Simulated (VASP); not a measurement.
Set up this calculation in VASP 6.6.1, as the native input.

```
Task                   : single point
Functional             : LDA
Potentials or basis    : VASP PAW LDA potentials, release 64 (K_sv, Ta_pv, O)
Cutoff                 : 520 eV
k mesh                 : 4 × 4 × 4
Occupations            : gaussian, width 0.05 eV
Spin                   : no spin polarisation
Dipole correction      : no
Further INCAR settings : ALGO = Normal; EDIFF = 1e-06; NBANDS = 31
```

The structure of KTaO4 lies in POSCAR:

```
KTaO4
1.0
    3.9883000000      0.0000000000      0.0000000000
    0.0000000000      3.9883000000      0.0000000000
    0.0000000000      0.0000000000      3.9883000000
K Ta O
1 1 4
Direct
    0.5000000000      0.5000000000      0.5000000000
    0.0000000000      0.0000000000      0.0000000000
    0.5000000000      0.0000000000      0.0000000000
    0.0000000000      0.5000000000      0.0000000000
    0.0000000000      0.0000000000      0.5000000000
   -0.5000000000      0.0000000000      0.5000000000
```

One way to write it, as run:

INCAR

```
SYSTEM = KTaO4
PREC     = Accurate       ! precision mode
ENCUT    = 520            ! plane-wave cutoff, eV
EDIFF    = 1E-6           ! SCF threshold, eV
ISMEAR   = 0              ! smearing method
SIGMA    = 0.05           ! smearing width, eV
LREAL    = .False.        ! projectors in reciprocal space
LASPH    = .True.         ! aspherical terms in the spheres
NELM     = 120            ! most SCF steps
ALGO     = Normal         ! electronic algorithm
ISIF     = 2              ! what is computed and relaxed
LWAVE    = .False.        ! write WAVECAR
LCHARG   = .True.         ! write CHGCAR
GGA      = CA             ! functional
LELF     = .True.         ! ELF
LVHAR    = .True.       
NBANDS   = 31             ! bands
GGA_COMPAT= .False.
```

KPOINTS

```
regular mesh
0
Gamma
  4 4 4
  0 0 0
```

Potentials or basis: VASP PAW LDA potentials, release 64 (K_sv, Ta_pv, O).

Launch:

```bash
$ cat potpaw_LDA.64/K_sv/POTCAR potpaw_LDA.64/Ta_pv/POTCAR potpaw_LDA.64/O/POTCAR > POTCAR
$ mpirun -np 1 vasp_std > vasp.out
```

It gave:

The pressure is 24.5 GPa and the band gap on the k mesh is zero (bands 22 and 23 overlap by 2.51 eV).

Caveat: the k points lie up to 0.39 Å⁻¹ apart, too coarse for converged energies and pressures of a metal; spin-orbit coupling is left out, which moves the levels of the heavy elements.

Run time: 46 s on 1 thread of Intel Xeon 8481C, with other jobs on the host, peak memory 0.17 GiB.
